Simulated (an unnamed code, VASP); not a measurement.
# One calculation of Ga2Te2Pd, two programs

```
Ga Te Pd
1.0
     5.36251    0.00000    0.00000
     0.00000    5.36251    0.00000
     0.00000    0.00000    5.12934
Ga Te Pd
2 2 1
Direct
  0.00000 0.00000 0.18202
  0.00000 0.00000 0.67577
  0.50000 0.00000 0.93902
  0.00000 0.50000 0.93902
  0.50000 0.50000 0.87318
```

Alike in both runs: task relaxation of cell and atoms; functional PBE; k mesh 6 × 6 × 6; occupations gaussian, width 0.1 eV; no spin polarisation.

|  | VASP | unnamed code |
| --- | --- | --- |
| version | VASP 6.6.1 | unnamed code |
| potentials or method | VASP PAW PBE potentials, release 64 (Ga_d, Te, Pd) | scalar-relativistic, plane waves, PAW |
| plane-wave cutoff (eV) | 500 | 420 |
| valence electrons in the cell | 48 | 76 |

The unnamed code gave:

* gap on the k mesh at the Fermi level, each at its own relaxed structure (eV): none
* relaxed volume (Å³/atom): 30.33
* relaxed length of the cell vector where the two differ most in proportion (Å): 5.348

Problem. Estimate VASP's values.

Solution. gap on the k mesh at the Fermi level, each at its own relaxed structure (eV): none; relaxed volume (Å³/atom): 30.36; relaxed length of the cell vector where the two differ most in proportion (Å): 5.366.

A gap of «none» marks a metal or a gap that the smearing closes. VASP's potentials hold 48 valence electrons a cell and the unnamed code's 76, so a difference there can come from the potentials and not from the codes.

Spin-orbit coupling is off throughout.

Cost of the runs:

|  | VASP | unnamed code |
| --- | --- | --- |
| wall time | not given | 136 s |
| run on | 1 core | 1 thread |
| processor | virtual AMD Turin | Intel Xeon Platinum 8488C (Sapphire Rapids) |
| launch command | `mpirun -np 1 vasp_std > vasp.out` | `dft run input.yaml --threads 1 --pin off --max-ram 2560MiB --backend cpu --events-out ev --progress --plain --runs-dir out` |

Each time is that of a single run on a shared host, so it is rough. The unnamed code's time covers its whole relaxation, of 7 steps. The unnamed code was a development build.
